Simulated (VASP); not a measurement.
A run of VASP 6.6.1:

Contents of INCAR:

```
SYSTEM = Sn3TeS2
PREC     = Accurate       ! precision mode
ENCUT    = 500            ! plane-wave cutoff, eV
EDIFF    = 1E-7           ! SCF threshold, eV
ISMEAR   = 0              ! smearing method
SIGMA    = 0.15           ! smearing width, eV
LREAL    = .False.        ! projectors in reciprocal space
LASPH    = .True.         ! aspherical terms in the spheres
NELM     = 120            ! most SCF steps
ALGO     = Normal         ! electronic algorithm
ISIF     = 3              ! what is computed and relaxed
LWAVE    = .False.        ! write WAVECAR
LCHARG   = .False.        ! write CHGCAR
GGA      = PE             ! functional
IBRION   = 2              ! ionic algorithm
NSW      = 36             ! ionic steps
EDIFFG   = -0.08          ! ionic threshold
GGA_COMPAT= .False.      
NELMIN   = 4
```

The input KPOINTS:

```
regular mesh
0
Gamma
  2 2 3
  0 0 0
```

The input POSCAR:

```
Sn3TeS2
1.0
    6.6906735500      0.0000000000      0.0000000000
   -3.3453367800      5.7942932700      0.0000000000
    0.0000000000      0.0000000000      4.1866583700
Sn Te S
3 1 2
Direct
    0.5000000000      0.0000000000      0.5000000000
    0.5000000000      0.5000000000      0.5000000000
    0.0000000000      0.5000000000      0.5000000000
    0.0000000000      0.0000000000      0.0000000000
    0.3333333300      0.6666666700      0.0000000000
    0.6666666700      0.3333333300      0.0000000000
```

Potentials or basis: VASP PAW PBE potentials, release 64 (Sn_d, Te, S).

Launch:

```sh
$ cat potpaw_PBE.64/Sn_d/POTCAR potpaw_PBE.64/Te/POTCAR potpaw_PBE.64/S/POTCAR > POTCAR
$ mpirun -np 1 vasp_std > vasp.out
```

Hardware: 1 thread of Intel Xeon 8481C (shared host).

Estimate the wall time of this run.

Wall time 73 s on 1 thread of Intel Xeon 8481C (shared host), peak memory 0.29 GiB. Counts: scf iterations 51, k points 4, ion steps 4.
